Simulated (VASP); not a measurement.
# NaCl (Pm-3m) in VASP: single point with PBEsol+U

Aim: the single point of NaCl with PBEsol+U.

All numbers are computed with VASP 6.6.1; they aren't measurements. Logs are shortened: lines on timing, memory, paths and dates and some standing lists are left out, and cuts for length are marked.

### 1 The cell of the first run

The structure is cubic, space group Pm-3m (No. 221). The conventional cell has a = 3.502 Å, b = 3.502 Å, c = 3.502 Å, α = 90.00°, β = 90.00°, γ = 90.00°. Within 4.0 Å of Na (site symmetry m-3m) lie 8 Cl at 3.03 Å and 6 Na at 3.50 Å. Within 4.0 Å of Cl (site symmetry m-3m) lie 8 Na at 3.03 Å and 6 Cl at 3.50 Å.

### 2 Single point, PBEsol+U

The input, INCAR:

```
SYSTEM = NaCl
PREC = Accurate
ENCUT = 1130
EDIFF = 1E-6
ISMEAR = 0
SIGMA = 0.1
LREAL = .FALSE.
LASPH = .TRUE.
NELM = 200
ALGO = Normal
ISIF = 2
LWAVE = .FALSE.
LCHARG = .FALSE.
LDAU = .TRUE.
LDAUTYPE = 2
LDAUL = -1 1
LDAUU = 0 8.9
LDAUJ = 0 0
LDAUPRINT = 1
GGA = PS
NBANDS = 15
GGA_COMPAT = .FALSE.
```

The input, KPOINTS:

```
Automatic mesh
0
G
  4 4 4
  0 0 0
```

The input, POSCAR:

```
NaCl
1.0
    3.5021900000      0.0000000000      0.0000000000
    0.0000000000      3.5021900000      0.0000000000
    0.0000000000      0.0000000000      3.5021900000
Na Cl
1 1
Direct
    0.0000000000      0.0000000000      0.0000000000
    0.5000000000      0.5000000000      0.5000000000
```

Potentials or basis: VASP PAW PBE potentials, release 64 (Na_sv, Cl).

The run is started by

```console
cat potpaw_PBE.64/Na_sv/POTCAR potpaw_PBE.64/Cl/POTCAR > POTCAR
mpirun -np 1 vasp_std > vasp.out
```

OUTCAR:

```text
SYSTEM = NaCl
   PREC = Accurate
   ENCUT = 1130
   EDIFF = 1E-6
   ISMEAR = 0
   LREAL = .FALSE.
   LASPH = .TRUE.
   NELM = 200
   ISIF = 2
   GGA = PS

 ion  position               nearest neighbor table
   1  0.000  0.000  0.000-
   2  0.500  0.500  0.500-

  LATTYP: Found a simple cubic cell.
 ALAT       =     3.5021900000

  Lattice vectors:

 A1 = (   3.5021900000,   0.0000000000,   0.0000000000)
 A2 = (   0.0000000000,   3.5021900000,   0.0000000000)
 A3 = (   0.0000000000,   0.0000000000,   3.5021900000)

Analysis of symmetry for initial positions (statically):
=====================================================================
 Subroutine PRICEL returns:
 Original cell was already a primitive cell.

 Routine SETGRP: Setting up the symmetry group for a
 simple cubic supercell.

 Subroutine GETGRP returns: Found 48 space group operations
 (whereof 48 operations were pure point group operations)
 out of a pool of 48 trial point group operations.

The static configuration has the point symmetry O_h .

Analysis of symmetry for dynamics (positions and initial velocities):
=====================================================================
 Subroutine PRICEL returns:
 Original cell was already a primitive cell.

 Routine SETGRP: Setting up the symmetry group for a
 simple cubic supercell.

 Subroutine GETGRP returns: Found 48 space group operations
 (whereof 48 operations were pure point group operations)
 out of a pool of 48 trial point group operations.

The dynamic configuration has the point symmetry O_h .

 Subroutine INISYM returns: Found 48 space group operations
 (whereof 48 operations are pure point group operations),
 and found     1 'primitive' translations

----------------------------------------------------------------------------------------

                                     Primitive cell

  volume of cell :      42.9555

  direct lattice vectors                    reciprocal lattice vectors
     3.502190000  0.000000000  0.000000000     0.285535622  0.000000000  0.000000000
     0.000000000  3.502190000  0.000000000     0.000000000  0.285535622  0.000000000
     0.000000000  0.000000000  3.502190000     0.000000000  0.000000000  0.285535622

  length of vectors
     3.502190000  3.502190000  3.502190000     0.285535622  0.285535622  0.285535622

  position of ions in fractional coordinates (direct lattice)
     0.000000000  0.000000000  0.000000000
     0.500000000  0.500000000  0.500000000

[... 75 lines left out ...]
   EFERMI =   0.00;   METHOD = LEGACY
   ISMEAR =     0;   SIGMA  =   0.10  broadening in eV -4-tet -1-fermi 0-gaus
   EFERMI_NEDOS =   21; number of points for ismear=-14 and -15
   IALGO  =     38    algorithm
   IMIX   =      4    mixing-type and parameters
     AMIX     =   0.40;   BMIX     =  1.00
     AMIX_MAG =   1.60;   BMIX_MAG =  1.00
  volume/ion in A,a.u.               =      21.48       144.94
  Fermi-wavevector in a.u.,A,eV,Ry     =   1.177900  2.225908 18.877385  1.387449
  Thomas-Fermi vector in A             =   2.314239
   LORBIT       =      0    0 simple, 1 ext, 2 COOP (PROOUT), +10 PAW based schemes
 LDA+U is selected, type is set to LDAUTYPE =  2
   angular momentum for each species LDAUL =    -1    1
   U (eV)           for each species LDAUU =   0.0  8.9
   J (eV)           for each species LDAUJ =   0.0  0.0
   GGA     = PS    functional components
   LHFCALC =     F    Hartree Fock is set to
   AEXX    =    0.0000 exact exchange contribution
   IVDW    =     0    specifies the selected vdW correction
   LEPSILON=     F    determine dielectric tensor
   LRPA    =     F    only Hartree local field effects (RPA)
 non-spin polarized calculation
 Gauss-broadening in eV      SIGMA  =   0.10
  energy-cutoff  :     1130.00
  volume of cell :       42.96
 maximum number of plane-waves:      3743
 NGX is ok and might be reduce to    40

 number of electron      16.0000003 magnetization

 Free energy of the ion-electron system (eV)
  ---------------------------------------------------
  ext. energy  EPLUGINS =         0.00000000
  ---------------------------------------------------
  free energy    TOTEN  =        -0.38142958 eV

  energy without entropy =       -0.38142958  energy(sigma->0) =       -0.38142958

 E-fermi :   0.6161     XC(G=0):  -8.4817

 val. band max:        0.1462559034   @ k =   0.5000   0.5000   0.0000
 cond. band min:       4.5238892156   @ k =   0.0000   0.0000   0.0000
 fundamental gap:      4.3776333122
 Fermi energy:         0.6161027491

 k-point     1 :       0.0000    0.0000    0.0000
  band No.  band energies     occupation
      1     -49.4171      2.00000
      2     -21.4819      2.00000
      3     -21.4819      2.00000
      4     -21.4819      2.00000
      5     -12.3702      2.00000
      6      -0.3207      2.00000
      7      -0.3207      2.00000
      8      -0.3207      2.00000
      9       4.5239      0.00000
     10       9.1308      0.00000
     11       9.1308      0.00000
     12      16.1162      0.00000
     13      16.1162      0.00000
     14      16.1162      0.00000
[... 149 lines left out ...]
      2     -21.5084      2.00000
      3     -21.5084      2.00000
      4     -21.5084      2.00000
      5     -11.4210      2.00000
      6      -1.6305      2.00000
      7      -1.6305      2.00000
      8      -1.6305      2.00000
      9       7.6328      0.00000
     10       7.6328      0.00000
     11       7.6328      0.00000
     12      12.2412      0.00000
     13      16.2016      0.00000
     14      16.2016      0.00000
     15      16.2016      0.00000

------------------------ aborting loop because EDIFF is reached ----------------------------------------

  FORCE on cell =-STRESS in cart. coord.  units (eV):
  Direction    XX          YY          ZZ          XY          YZ          ZX
  --------------------------------------------------------------------------------------
  -------------------------------------------------------------------------------------
  Total       -0.5599180     -0.5599180     -0.5599180      0.0000000      0.0000000      0.0000000
  in kB      -20.8841075    -20.8841075    -20.8841075      0.0000000      0.0000000      0.0000000
  external PRESSURE =     -20.8841075 kB  Pullay stress =       0.0000000 kB

 VOLUME and BASIS-vectors are now :
 -----------------------------------------------------------------------------
  energy-cutoff  :     1130.00
  volume of cell :       42.96
      direct lattice vectors                 reciprocal lattice vectors
     3.502190000  0.000000000  0.000000000     0.285535622  0.000000000  0.000000000
     0.000000000  3.502190000  0.000000000     0.000000000  0.285535622  0.000000000
     0.000000000  0.000000000  3.502190000     0.000000000  0.000000000  0.285535622

 POSITION                                       TOTAL-FORCE (eV/Angst)
 -----------------------------------------------------------------------------------
      0.00000      0.00000      0.00000         0.000000      0.000000      0.000000
      1.75110      1.75110      1.75110         0.000000      0.000000      0.000000
 -----------------------------------------------------------------------------------
    total drift:                                0.000000      0.000000     -0.000000

  FREE ENERGIE OF THE ION-ELECTRON SYSTEM (eV)
  ---------------------------------------------------
  free  energy   TOTEN  =        -0.3814295834 eV

  energy  without entropy=       -0.3814295834  energy(sigma->0) =       -0.38142958
```

Run time: 20 s. Hardware: 1 thread of Intel Xeon Platinum 8375C at 2.90GHz (Ice Lake), shared host; peak memory 0.23 GiB.

Results:

| Item | Value |
| --- | --- |
| Free energy | -0.3814 eV |
| Pressure | -2.1 GPa |
| Band gap on the k mesh | 4.38 eV (least direct gap 4.84 eV) |

Levels at points of the mesh, in eV from the valence-band top:
| k point | band 6 | band 7 | band 8 | band 9 | band 10 | band 11 |
| --- | --- | --- | --- | --- | --- | --- |
| (0.00, 0.00, 0.00) | -0.47 | -0.47 | -0.47 | 4.38 | 8.98 | 8.98 |
| (0.50, 0.00, 0.00) | -2.82 | -0.24 | -0.24 | 7.30 | 8.75 | 10.99 |
| (0.50, 0.50, 0.00) | -2.17 | -2.17 | 0.00 | 5.92 | 10.34 | 11.20 |
| (0.50, 0.50, 0.50) | -1.78 | -1.78 | -1.78 | 7.49 | 7.49 | 7.49 |

Caveat: the k points lie up to 0.45 Å⁻¹ apart; the PAW data sets were made with another functional, which shifts forces and pressure a little. A k mesh can miss the band edges.
